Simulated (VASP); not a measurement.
Cr: single point with PBEsol

The system is Cr.

```
Cr
1.0
     2.31571    0.00000    0.00000
     0.00000    2.31571    0.00000
     0.00000    0.00000    2.31571
Cr
1
Direct
  0.00000 0.00000 0.00000
```

```yaml
Program: VASP 6.6.1
Task: single point
Functional: PBEsol
Potentials_or_basis: VASP PAW PBE potentials, release 64 (Cr_pv)
Cutoff: 520 eV
k_mesh: 14 × 14 × 14
Occupations: fermi-dirac, width 0.136057 eV
Spin: no spin polarisation
Dipole_correction: no
Further_INCAR_settings: ALGO = Normal; EDIFF = 1e-07; NBANDS = 12
```

| Item | Value |
| --- | --- |
| Pressure | -2.0 GPa |
| Band gap on the k mesh | zero (band 6 reaches 11.03 eV, above the bottom of band 7 at 9.31 eV) |

Levels at points of the mesh, in eV from the Fermi level:
```
           k point  band 4  band 5  band 6  band 7  band 8  band 9
(0.00, 0.00, 0.00)   -7.49   -3.29   -3.29    2.56    2.56    2.56
(0.50, 0.00, 0.00)   -3.16   -2.50   -0.69    0.50    0.50    2.74
(0.50, 0.50, 0.00)   -4.76   -1.72    0.95    0.95    3.94    6.34
(0.50, 0.50, 0.50)   -3.08   -3.08   -3.08    4.05    4.05    7.54
```

It took 32 s on 1 thread of AMD EPYC 7R13, with other jobs on the host, peak memory 0.1 GiB.

Caveat: the PAW data sets were made with another functional, which shifts forces and pressure a little; the run has no spin polarisation. Spin polarisation is off, so any magnetic state and its effect on volume and gap are missing.
